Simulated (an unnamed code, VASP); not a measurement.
# Two plane-wave programs on C

```
C
1.0
     0.00000    2.12700    3.34800
     1.22800    0.00000    3.34800
     1.22800    2.12700    0.00000
C
2
Direct
  0.19488 0.71551 0.93899
  0.83333 0.16667 0.83333
```

Alike in both runs: task single point; functional r2SCAN; k mesh 14 × 14 × 14; occupations gaussian, width 0.05 eV; no spin polarisation.

```csv
,VASP,unnamed code
version,VASP 6.6.1,unnamed code
potentials or method,"VASP PAW PBE potentials, release 64 (C)","scalar-relativistic, plane waves, PAW"
plane-wave cutoff (eV),520,500
valence electrons in the cell,8,8
```

The unnamed code gave:

```
gap on the k mesh at the Fermi level (eV) : none
rms of the force components (eV/Å)        : 10.366
```

What did VASP give for the same quantities?

gap on the k mesh at the Fermi level (eV): none; rms of the force components (eV/Å): 10.648.

VASP's potentials were made for PBE, not for r2SCAN. Atom by atom the forces differ by 0.286 eV/Å (rms over components). A gap of «none» marks a metal or a gap that the smearing closes.

How long it took:

|  | VASP | unnamed code |
| --- | --- | --- |
| wall time | not given | 78 s |
| run on | 1 core | 1 thread |
| processor | Intel Xeon 6975P-C (Granite Rapids) | Intel Xeon at 2.5 GHz (Skylake/Cascade Lake) |
| launch command | `mpirun -np 1 vasp_std > vasp.out` | `dft run input.yaml --threads 1 --pin off --max-ram 2560MiB --backend cpu --events-out ev --progress --plain --runs-dir out` |

Each run was timed once on a shared host, so it is rough. A run may also have computed things that aren't shown. The unnamed code was a development build. These times show the scale of the cost.
